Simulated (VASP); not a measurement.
# NbC (Fm-3m) in VASP: further runs, part 2 of 2

VASP 6.6.1.

### 3 Single point, PBEsol+D4

This run uses another cell than the first one, of 10.91 Å³/atom.

Contents of INCAR:

```
SYSTEM = NbC
ALGO = Normal
EDIFF = 1E-6
ENCUT = 600
GGA = PS
GGA_COMPAT = .False.
ISIF = 2
ISMEAR = -1
IVDW = 13
LASPH = .True.
LCHARG = .True.
LELF = .True.
LREAL = .False.
LVHAR = .True.
LWAVE = .False.
NBANDS = 16
NELM = 120
PREC = Accurate
SIGMA = 0.05
```

Contents of KPOINTS:

```
k-points
0
Gamma
  10 10 10
  0 0 0
```

Contents of POSCAR:

```
NbC
1.0
    0.0000000000      2.2179173763      2.2179173763
    2.2179173763      0.0000000000      2.2179173763
    2.2179173763      2.2179173763      0.0000000000
Nb C
1 1
Direct
    0.0000000000      0.0000000000      0.0000000000
    0.5000000000      0.5000000000      0.5000000000
```

Potentials or basis: VASP PAW PBE potentials, release 64 (Nb_sv, C).

Run with:

```bash
> cat potpaw_PBE.64/Nb_sv/POTCAR potpaw_PBE.64/C/POTCAR > POTCAR
> mpirun -np 1 vasp_std > vasp.out
```

OUTCAR:

```text
SYSTEM = NbC
   EDIFF = 1E-6
   ENCUT = 600
   GGA = PS
   ISIF = 2
   ISMEAR = -1
   IVDW = 13
   LASPH = .True.
   LREAL = .False.
   NELM = 120
   PREC = Accurate

 ion  position               nearest neighbor table
   1  0.000  0.000  0.000-   2 2.22   2 2.22   2 2.22   2 2.22   2 2.22   2 2.22
   2  0.500  0.500  0.500-   1 2.22   1 2.22   1 2.22   1 2.22   1 2.22   1 2.22

  LATTYP: Found a face centered cubic cell.
 ALAT       =     4.4358347526

  Lattice vectors:

 A1 = (   0.0000000000,   2.2179173763,   2.2179173763)
 A2 = (   2.2179173763,   0.0000000000,   2.2179173763)
 A3 = (   2.2179173763,   2.2179173763,   0.0000000000)

Analysis of symmetry for initial positions (statically):
=====================================================================
 Subroutine PRICEL returns:
 Original cell was already a primitive cell.

 Routine SETGRP: Setting up the symmetry group for a
 face centered cubic supercell.

 Subroutine GETGRP returns: Found 48 space group operations
 (whereof 48 operations were pure point group operations)
 out of a pool of 48 trial point group operations.

The static configuration has the point symmetry O_h .

Analysis of symmetry for dynamics (positions and initial velocities):
=====================================================================
 Subroutine PRICEL returns:
 Original cell was already a primitive cell.

 Routine SETGRP: Setting up the symmetry group for a
 face centered cubic supercell.

 Subroutine GETGRP returns: Found 48 space group operations
 (whereof 48 operations were pure point group operations)
 out of a pool of 48 trial point group operations.

The dynamic configuration has the point symmetry O_h .

 Subroutine INISYM returns: Found 48 space group operations
 (whereof 48 operations are pure point group operations),
 and found     1 'primitive' translations

----------------------------------------------------------------------------------------

                                     Primitive cell

  volume of cell :      21.8206

  direct lattice vectors                    reciprocal lattice vectors
     0.000000000  2.217917376  2.217917376    -0.225436712  0.225436712  0.225436712
     2.217917376  0.000000000  2.217917376     0.225436712 -0.225436712  0.225436712
     2.217917376  2.217917376  0.000000000     0.225436712  0.225436712 -0.225436712

  length of vectors
     3.136608834  3.136608834  3.136608834     0.390467838  0.390467838  0.390467838

  position of ions in fractional coordinates (direct lattice)
     0.000000000  0.000000000  0.000000000
     0.500000000  0.500000000  0.500000000

  ion indices of the primitive-cell ions
   primitive index   ion index
                 1           1
                 2           2

----------------------------------------------------------------------------------------

 KPOINTS: k-points

Automatic generation of k-mesh.
 Grid dimensions read from file:
 generate k-points for:   10   10   10

 Generating k-lattice:

  Cartesian coordinates                     Fractional coordinates (reciprocal lattice)
    -0.022543671  0.022543671  0.022543671     0.100000000  0.000000000  0.000000000
     0.022543671 -0.022543671  0.022543671     0.000000000  0.100000000  0.000000000
     0.022543671  0.022543671 -0.022543671     0.000000000  0.000000000  0.100000000

  Length of vectors
     0.039046784  0.039046784  0.039046784

  Shift w.r.t. Gamma in fractional coordinates (k-lattice)
     0.000000000  0.000000000  0.000000000

 Subroutine IBZKPT returns following result:
 ===========================================

 Found     47 irreducible k-points:

 Following reciprocal coordinates:
            Coordinates               Weight
  0.000000  0.000000  0.000000      1.000000
  0.100000  0.000000  0.000000      8.000000
  0.200000  0.000000  0.000000      8.000000
  0.300000  0.000000  0.000000      8.000000
  0.400000  0.000000  0.000000      8.000000
  0.500000  0.000000  0.000000      4.000000
[... 16 lines left out ...]
  0.300000  0.300000  0.000000      6.000000
  0.400000  0.300000  0.000000     24.000000
 [... further k-points ...]
   k-points           NKPTS =     47   k-points in BZ     NKDIM =     47   number of bands    NBANDS=     16
   number of dos      NEDOS =    301   number of ions     NIONS =      2
   total plane-waves  NPLWV =  21952
   dimension x,y,z NGX =    28 NGY =   28 NGZ =   28
   dimension x,y,z NGXF=    56 NGYF=   56 NGZF=   56
   ions per type =               1   1
   NGX,Y,Z   is equivalent  to a cutoff of  14.84, 14.84, 14.84 a.u.
   NGXF,Y,Z  is equivalent  to a cutoff of  29.68, 29.68, 29.68 a.u.
 SYSTEM =  NbC
   PREC   = accura    normal or accurate (medium, high low for compatibility)
   ISTART =      0    job   : 0-new  1-cont  2-samecut
   ICHARG =      2    charge: 1-file 2-atom 10-const
   ISPIN  =      1    spin polarized calculation?
   LNONCOLLINEAR =      F non collinear calculations
   LSORBIT =      F    spin-orbit coupling
   LASPH  =      T    aspherical Exc in radial PAW
   ENCUT  =  600.0 eV  44.10 Ry    6.64 a.u.   6.26  6.26  6.26*2*pi/ulx,y,z
   NELM   =    120;   NELMIN=  2; NELMDL= -5     # of ELM steps
   EDIFF  = 0.1E-05   stopping-criterion for ELM
   LREAL  =      F    real-space projection
   EDIFFG = 0.1E-04   stopping-criterion for IOM
   NSW    =      0    number of steps for IOM
   IBRION =     -1    ionic relax: 0-MD 1-quasi-New 2-CG
   NFREE  =      0    steps in history (QN), initial steepest desc. (CG)
   ISIF   =      2    stress and relaxation
   ISYM   =      2    0-nonsym 1-usesym 2-fastsym
   POTIM  = 0.5000    time-step for ionic-motion
   TEBEG  =    0.0;   TEEND  =   0.0 temperature during run
   PSTRESS=    0.0 pullay stress
   NELECT =      17.0000    total number of electrons
   NUPDOWN=      -1.0000    fix difference up-down
   EMIN   =  10.00;   EMAX   =-10.00  energy-range for DOS
   EFERMI =   0.00;   METHOD = LEGACY
   ISMEAR =    -1;   SIGMA  =   0.05  broadening in eV -4-tet -1-fermi 0-gaus
   EFERMI_NEDOS =   21; number of points for ismear=-14 and -15
   IALGO  =     38    algorithm
   IMIX   =      4    mixing-type and parameters
     AMIX     =   0.40;   BMIX     =  1.00
     AMIX_MAG =   1.60;   BMIX_MAG =  1.00
  volume/ion in A,a.u.               =      10.91        73.63
  Fermi-wavevector in a.u.,A,eV,Ry     =   1.506384  2.846654 30.874253  2.269194
  Thomas-Fermi vector in A             =   2.617109
   LORBIT       =      0    0 simple, 1 ext, 2 COOP (PROOUT), +10 PAW based schemes
   GGA     = PS    functional components
   LHFCALC =     F    Hartree Fock is set to
   AEXX    =    0.0000 exact exchange contribution
   IVDW    =    13    specifies the selected vdW correction
   LEPSILON=     F    determine dielectric tensor
   LRPA    =     F    only Hartree local field effects (RPA)
 non-spin polarized calculation
  energy-cutoff  :      600.00
  volume of cell :       21.82
 maximum number of plane-waves:       745
 NGX is ok and might be reduce to    28
   NGX = 13   NGY = 13   NGZ = 13

 number of electron      17.0000001 magnetization

 Free energy of the ion-electron system (eV)
  ---------------------------------------------------
  ext. energy  EPLUGINS =         0.00000000
  ---------------------------------------------------
  free energy    TOTEN  =       -21.86996230 eV

  energy without entropy =      -21.86718311  energy(sigma->0) =      -21.86857270

 E-fermi :  12.7278     XC(G=0): -13.3450

 val. band max:       12.6235713201   @ k =  -0.4000   0.4000   0.1000
 cond. band min:      12.8843763524   @ k =  -0.2000   0.2000   0.0000
 fundamental gap:      0.2608050324
 Fermi energy:        12.7278009087

 k-point     1 :       0.0000    0.0000    0.0000
  band No.  band energies     occupation
      1     -42.8057      2.00000
      2     -18.5231      2.00000
      3     -18.5231      2.00000
      4     -18.5231      2.00000
      5      -0.7472      2.00000
      6      11.4221      2.00000
[... 8 lines left out ...]
     15      22.7080      0.00000
     16      35.4408      0.00000
[... 419 lines left out ...]
 k-point    24 :       0.4000    0.3000    0.0000
  band No.  band energies     occupation
      1     -42.6774      2.00000
      2     -19.1929      2.00000
      3     -18.7916      2.00000
      4     -18.7630      2.00000
      5       1.0225      2.00000
      6       7.5193      2.00000
[... 8 lines left out ...]
     15      25.6658      0.00000
     16      28.4333      0.00000

 [... further k-points ...]

------------------------ aborting loop because EDIFF is reached ----------------------------------------

  DFT-D4 for vdW energy calculation

  Edisp (eV):   -0.39528

  FORCE on cell =-STRESS in cart. coord.  units (eV):
  Direction    XX          YY          ZZ          XY          YZ          ZX
  --------------------------------------------------------------------------------------
  -------------------------------------------------------------------------------------
  Total      -0.08478    -0.08478    -0.08478     0.00000     0.00000     0.00000
  in kB      -6.22503    -6.22503    -6.22503     0.00000     0.00000     0.00000
  external pressure =       -6.23 kB  Pullay stress =        0.00 kB

 VOLUME and BASIS-vectors are now :
 -----------------------------------------------------------------------------
  energy-cutoff  :      600.00
  volume of cell :       21.82
      direct lattice vectors                 reciprocal lattice vectors
     0.000000000  2.217917376  2.217917376    -0.225436712  0.225436712  0.225436712
     2.217917376  0.000000000  2.217917376     0.225436712 -0.225436712  0.225436712
     2.217917376  2.217917376  0.000000000     0.225436712  0.225436712 -0.225436712

 POSITION                                       TOTAL-FORCE (eV/Angst)
 -----------------------------------------------------------------------------------
      0.00000      0.00000      0.00000         0.000000      0.000000     -0.000000
      2.21792      2.21792      2.21792         0.000000     -0.000000      0.000000
 -----------------------------------------------------------------------------------
    total drift:                               -0.000000      0.000000      0.000000

  FREE ENERGIE OF THE ION-ELECTRON SYSTEM (eV)
  ---------------------------------------------------
  free  energy   TOTEN  =       -22.2652401361 eV

  energy  without entropy=      -22.2624609483  energy(sigma->0) =      -22.26385054
```

stdout:

```text
POSCAR found type information on POSCAR NbC
 POSCAR found :  2 types and       2 ions
 scaLAPACK will be used
 -----------------------------------------------------------------------------
|                                                                             |
|                                                                             |
|     You enforced a specific xc type in the INCAR file but a different       |
|     I HOPE YOU KNOW WHAT YOU ARE DOING!                                     |
|                                                                             |
 -----------------------------------------------------------------------------

 LDA part: xc-table for (Slater+PW92), standard interpolation
 POSCAR, INCAR and KPOINTS ok, starting setup
 FFT: planning ... GRIDC
 FFT: planning ... GRID_SOFT
 FFT: planning ... GRID
 WAVECAR not read
 entering main loop
```

It took 21 s on 1 thread of Intel Xeon Platinum 8375C at 2.90GHz (Ice Lake), shared host; peak memory 0.17 GiB.

What came out:

| Quantity | Value |
| --- | --- |
| Free energy | -22.2652 eV |
| Pressure | -0.6 GPa |
| Band gap on the k mesh | zero (an odd number of electrons rules out a gap without spin polarisation) |
| Dispersion energy per atom | -0.198 eV |

Levels at points of the mesh, in eV from the Fermi level:
| k point | band 6 | band 7 | band 8 | band 9 | band 10 | band 11 | band 12 | band 13 |
| --- | --- | --- | --- | --- | --- | --- | --- | --- |
| (0.00, 0.00, 0.00) | -1.31 | -1.31 | -1.31 | -0.15 | -0.15 | -0.15 | 0.43 | 0.43 |
| (0.50, 0.00, 0.00) | -7.66 | -5.18 | -5.18 | 2.29 | 2.29 | 3.77 | 5.87 | 9.30 |
| (0.50, 0.50, 0.00) | -4.28 | -3.78 | -1.23 | -1.23 | 2.14 | 3.44 | 3.44 | 6.87 |

Caveat: the PAW data sets were made with another functional, which shifts forces and pressure a little.
